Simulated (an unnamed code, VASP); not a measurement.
## One calculation of Al5As, two programs

```
Al As
1.0
     4.72250    0.00000    0.00000
    -2.36125    4.08981    0.00000
     0.00000    0.00000    6.02748
Al As
5 1
Direct
  0.19398 0.80602 0.50000
  0.19398 0.38796 0.50000
  0.61204 0.80602 0.50000
  0.66667 0.33333 0.50000
  0.00000 0.00000 0.50000
  0.33333 0.66667 0.00000
```

Alike in both runs: task relaxation of cell and atoms; functional PBE; k mesh 4 × 4 × 3; occupations gaussian, width 0.2 eV; no spin polarisation.

|  | VASP | unnamed code |
| --- | --- | --- |
| version | VASP 6.6.1 | unnamed code |
| potentials or method | VASP PAW PBE potentials, release 64 (Al, As_d), cutoff 600 eV | scalar-relativistic, plane waves, PAW |
| valence electrons in the cell | 30 | 30 |

```csv
,VASP,unnamed code,unnamed code less VASP
"gap on the k mesh at the Fermi level, each at its own relaxed structure (eV)",none,none,-
relaxed volume (Å³/atom),28.84,28.54,-0.294
relaxed cell length with the largest relative difference (Å),6.975,6.939,-0.0366
```

A gap of «none» marks a metal or a gap that the smearing closes.

The k mesh is coarse, so the values compare programs but aren't converged. Noted on VASP's run: the volume moved by over 15 %.

Time and hardware:

- unnamed code: 149 s of wall time on 1 thread of an Intel Xeon at 2.5 GHz (Skylake/Cascade Lake), started by `dft run input.yaml --threads 1 --pin off --max-ram 2560MiB --backend cpu --events-out ev --progress --plain --runs-dir out`.

Each run was timed once on a host shared with other jobs, which can slow it. The unnamed code's time covers its whole relaxation, of 17 steps. The unnamed code was a development build. These times show the scale of the cost.
